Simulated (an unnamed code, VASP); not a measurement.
**One calculation of Ti3Al, two programs**

INCAR

```
  ALGO = Fast
  EDIFF = 1E-6
  ENCUT = 520
  GGA = PS
  ISIF = 2
  ISMEAR = 0
  LASPH = True
  LCHARG = False
  LREAL = False
  LWAVE = False
  NBANDS = 28
  NELM = 80
  PREC = Accurate
  SIGMA = 0.15
```

File KPOINTS:

```
k-points
0
Gamma
  15 15 6
```

POSCAR

```
Ti3Al
1.0
    2.8221296140      0.0000000000      0.0000000000
   -1.4110648070      2.4440359385      0.0000000000
    0.0000000000      0.0000000000      9.6195110023
Ti Al
3 1
Direct
    0.6666666667      0.3333333333      0.0000000000
    0.3333333333      0.6666666667      0.7621161197
    0.3333333333      0.6666666667      0.2378838803
    0.6666666667      0.3333333333      0.5000000000
```

Input for the unnamed code:

```yaml
crystal:
  lattice:
    - [2.822129614, 0.0, 0.0]
    - [-1.411064807, 2.4440359385, 0.0]
    - [0.0, 0.0, 9.6195110023]
  atoms:
    - { symbol: Ti, position: [0.6666666667, 0.3333333333, 0.0] }
    - { symbol: Ti, position: [0.3333333333, 0.6666666667, 0.7621161197] }
    - { symbol: Ti, position: [0.3333333333, 0.6666666667, 0.2378838803] }
    - { symbol: Al, position: [0.6666666667, 0.3333333333, 0.5] }
basis:
  ecutwfc: 520.0
kpoints:
  mp_grid: { grid: [15, 15, 6] }
hamiltonian:
  xc: pbesol
  pseudopotentials: { kind: paw, paw: { folder: soft_1 } }
scf:
  occupations: { method: gaussian, width: 0.15 }
output:
  forces: true
  stress: true
  eigenvalues: true
```

Alike in both runs: task single point; functional PBEsol; k mesh 15 × 15 × 6; occupations gaussian, width 0.15 eV; no spin polarisation.

|  | VASP | unnamed code |
| --- | --- | --- |
| version | VASP 6.6.1 | unnamed code |
| potentials or method | VASP PAW PBE potentials, release 64 (Ti_sv, Al) | scalar-relativistic, plane waves, PAW |
| plane-wave cutoff (eV) | 520 | 520 |
| valence electrons in the cell | 39 | 39 |

The unnamed code gave:

* gap on the k mesh at the Fermi level (eV): none
* pressure (GPa): 0.8
* traceless stress, the component that is largest in VASP (GPa): -8.32
* rms of the force components (eV/Å): 0.342

**Question.** Which values does VASP return?

**Answer.** gap on the k mesh at the Fermi level (eV): none; pressure (GPa): 0.6; traceless stress, the component that is largest in VASP (GPa): -8.23; rms of the force components (eV/Å): 0.337.

VASP's potentials were made for PBE, not for PBEsol, and the unnamed code warns of the same on its side. Atom by atom the forces differ by 0.006 eV/Å (rms over components). A gap of «none» marks a metal or a gap that the smearing closes.

Cost of the runs:

- unnamed code: 20 s of wall time on 2 threads of an Arm Neoverse N1, started by `dft run input.yaml --threads 2 --pin off --max-ram 4096MiB --backend cpu --events-out ev --progress --plain --runs-dir out`.

Each time is that of a single run on a shared host, so it is rough. A run may also have computed things that aren't shown. The unnamed code was a development build.
